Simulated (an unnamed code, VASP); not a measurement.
# Na in VASP and in the unnamed code

File POSCAR:

```
Na
1.0
    3.8611760225      0.0000000000      0.0000000000
   -1.9305880113      3.3438765240      0.0000000000
    0.0000000000      0.0000000000      6.0001500000
Na
2
Direct
    0.3333333333      0.6666666667      0.2500000000
    0.6666666667      0.3333333333      0.7500000000
```

Contents of INCAR.step1:

```
PREC     = Accurate       # precision mode
ENCUT    = 520            # plane-wave cutoff, eV
ISMEAR   = 0              # smearing method
SIGMA    = 0.15           # smearing width, eV
LREAL    = False          # projectors in reciprocal space
LASPH    = True           # aspherical terms in the spheres
NELM     = 100            # most SCF steps
NBANDS   = 14             # bands
GGA      = PE             # functional
ALGO     = Normal         # electronic algorithm
EDIFF    = 1E-4           # SCF threshold, eV
LWAVE    = True           # write WAVECAR
LCHARG   = False          # write CHGCAR
```

INCAR.step2

```
PREC     = Accurate       # precision mode
ENCUT    = 520            # plane-wave cutoff, eV
EDIFF    = 1E-6           # SCF threshold, eV
ISMEAR   = 0              # smearing method
SIGMA    = 0.15           # smearing width, eV
LREAL    = False          # projectors in reciprocal space
LASPH    = True           # aspherical terms in the spheres
NELM     = 100            # most SCF steps
ALGO     = Normal         # electronic algorithm
ISIF     = 2              # what is computed and relaxed
LWAVE    = False          # write WAVECAR
LCHARG   = True           # write CHGCAR
METAGGA  = R2SCAN         # meta-GGA
LMIXTAU  = True         
LELF     = True           # ELF
LVHAR    = True         
NBANDS   = 14             # bands
ISTART   = 1
```

KPOINTS

```
Automatic mesh
0
Gamma
  12 12 8
```

Input for the unnamed code:

```yaml
crystal:
  lattice:
    - [3.8611760225, 0.0, 0.0]
    - [-1.9305880113, 3.343876524, 0.0]
    - [0.0, 0.0, 6.00015]
  atoms:
    - { symbol: Na, position: [0.3333333333, 0.6666666667, 0.25] }
    - { symbol: Na, position: [0.6666666667, 0.3333333333, 0.75] }
basis:
  ecutwfc: 500
kpoints:
  mp_grid: { grid: [12, 12, 8] }
hamiltonian:
  xc: r2scan
scf:
  occupations: { method: gaussian, width: 0.15 }
output:
  forces: true
  stress: true
  eigenvalues: true
```

Change from the starting cell: strain +0.025 along x and y, -0.025 along z, atoms carried along.

Alike in both runs: task single point; functional r2SCAN; k mesh 12 × 12 × 8; occupations gaussian, width 0.15 eV; no spin polarisation.

|  | VASP | unnamed code |
| --- | --- | --- |
| version | VASP 6.6.1 | unnamed code |
| potentials or method | VASP PAW PBE potentials, release 64 (Na_pv) | scalar-relativistic, plane waves, PAW |
| plane-wave cutoff (eV) | 520 | 500 |
| valence electrons in the cell | 14 | 18 |

VASP gave:

| Property | Result |
| --- | --- |
| gap on the k mesh at the Fermi level (eV) | none |
| pressure (GPa) | -0.2 |
| traceless stress, the component that is largest in VASP (GPa) | 0.25 |

Task: Estimate the unnamed code's values.

Result: gap on the k mesh at the Fermi level (eV): none; pressure (GPa): -0.2; traceless stress, the component that is largest in VASP (GPa): 0.32.

VASP's potentials were made for PBE, not for r2SCAN. A gap of «none» marks a metal or a gap that the smearing closes. The functional is the same, so the differences come from potentials, cutoffs and numerics. VASP's potentials hold 14 valence electrons a cell and the unnamed code's 18, so a difference there can come from the potentials and not from the codes.

Cost of the runs:

|  | VASP | unnamed code |
| --- | --- | --- |
| wall time | not given | 11 s |
| run on | 1 core | 1 thread |
| processor | virtual AMD Turin | Arm Neoverse V1 |
| launch command | `mpirun -np 1 vasp_std > vasp.out` | `dft run input.yaml --threads 1 --pin off --max-ram 2560MiB --backend cpu --events-out ev --progress --plain --runs-dir out` |

Each time is that of a single run on a host shared with other jobs, which can slow it. A time includes anything else that the run computed. The unnamed code was a development build.
